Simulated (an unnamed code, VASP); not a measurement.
**One calculation of Te, two programs**

INCAR

```
PREC     = Accurate       # precision mode
ENCUT    = 520            # plane-wave cutoff, eV
EDIFF    = 1E-6           # SCF threshold, eV
ISMEAR   = -1             # smearing method
SIGMA    = 0.1            # smearing width, eV
LREAL    = F              # projectors in reciprocal space
LASPH    = T              # aspherical terms in the spheres
NELM     = 60             # most SCF steps
ALGO     = Normal         # electronic algorithm
ISIF     = 2              # what is computed and relaxed
LWAVE    = F              # write WAVECAR
LCHARG   = T              # write CHGCAR
GGA      = PS             # functional
LELF     = T              # ELF
LVHAR    = T            
NBANDS   = 13             # bands
```

KPOINTS

```
Automatic mesh
0
Gamma
  10 10 10
```

POSCAR

```
Te
1.0
   -2.9577914600      3.8759656600      1.5351528900
    2.9577914600     -3.8759656600      1.5351528900
    2.9577914600      3.8759656600     -1.5351528900
Te
2
Direct
    0.9990709802      0.2490709802      0.7500000000
    0.0334990657      0.7834990657      0.2500000000
```

Input for the unnamed code:

```yaml
crystal:
  lattice:
    - [-2.95779146, 3.87596566, 1.53515289]
    - [2.95779146, -3.87596566, 1.53515289]
    - [2.95779146, 3.87596566, -1.53515289]
  atoms:
    - { symbol: Te, position: [0.9990709801549472, 0.2490709801549473, 0.75] }
    - { symbol: Te, position: [0.033499065685894, 0.783499065685894, 0.25] }
kpoints:
  mp_grid:
    grid: [10, 10, 10]
hamiltonian:
  xc: pbesol
scf:
  occupations:
    method: fermi_dirac
    width: 0.1
output:
  forces: true
```

Alike in both runs: task single point; functional PBEsol; k mesh 10 × 10 × 10; occupations fermi-dirac, width 0.1 eV; no spin polarisation.

|  | VASP | unnamed code |
| --- | --- | --- |
| version | VASP 6.6.1 | unnamed code |
| potentials or method | VASP PAW PBE potentials, release 64 (Te), cutoff 520 eV | plane waves, PAW |
| valence electrons in the cell | 12 | 32 |

```csv
,VASP,unnamed code,unnamed code less VASP
rms of the force components (eV/Å),0.024,0.024,+0.0001
```

VASP's potentials were made for PBE, not for PBEsol. Atom by atom the forces differ by 0.000 eV/Å (rms over components). With one functional, cell and mesh, what is left measures potentials, basis and numerics. VASP's potentials hold 12 valence electrons a cell and the unnamed code's 32, so a difference there can come from the potentials and not from the codes.

Spin-orbit coupling is off throughout.

Run times:

- unnamed code: 9.1 s of wall time on 1 thread of an Arm Neoverse V2.

Each run was timed once on a shared host, so it is rough. A run may also have computed things that aren't shown. The unnamed code was a development build. These times show the scale of the cost.
